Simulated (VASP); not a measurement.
Crystal: HPbNO4.

```
H Pb N O
1.0
     4.19923    0.11117    0.16817
     1.91600    3.89132    0.12568
     1.76085    1.25259    6.37266
H Pb N O
1 1 1 4
Direct
  0.89145 0.68202 0.62796
  0.14426 0.92872 0.88352
  0.25670 0.28861 0.30171
  0.83108 0.65056 0.78405
  0.38694 0.22380 0.11295
  0.31104 0.03576 0.45856
  0.07726 0.60633 0.32275
```

Base run:

* Program: VASP 6.6.1
* Functional: revPBE
* Potentials or basis: VASP PAW PBE potentials, release 64 (H, Pb_d, N, O)
* Cutoff: 520 eV
* k mesh: 7 × 7 × 5
* Occupations: fermi-dirac, width 0.05 eV
* Spin: no spin polarisation

Its results: band gap on the k mesh 2.84 eV (least direct gap 2.86 eV); pressure 2.6 GPa; largest force 0.596 eV/Å.

After a change of settings the same cell gave: band gap on the k mesh 4.14 eV; pressure -3.3 GPa; largest force 1.040 eV/Å. Which change was it?
A. functional from revPBE to LDA; potentials or basis from VASP PAW PBE potentials, release 64 (H, Pb_d, N, O) to VASP PAW LDA potentials, release 64 (H, Pb_d, N, O)
B. functional from revPBE to HSE06; k mesh from 7 × 7 × 5 to 3 × 3 × 2
C. functional from revPBE to PBE; k mesh from 7 × 7 × 5 to 4 × 4 × 2

B.

Caveats: some runs use coarse meshes; the standard files for N, O and F lose accuracy on very short bonds; the PAW data sets were made with another functional, which shifts forces and pressure a little; spin-orbit coupling is left out, which moves the levels of the heavy elements.

Wall times with 7 atoms in the input: PBE single point, 25 s; LDA single point, 2.4 min; revPBE single point, 9.7 min; HSE06 single point, 13 min. They ran on one MPI rank of Intel Xeon (Emerald Rapids) or Intel Xeon 6975P-C (Granite Rapids). Launch command: `mpirun -np 1 vasp_std > vasp.out`. Each time covers all that its run computed. The hosts were shared, so the times are rough.
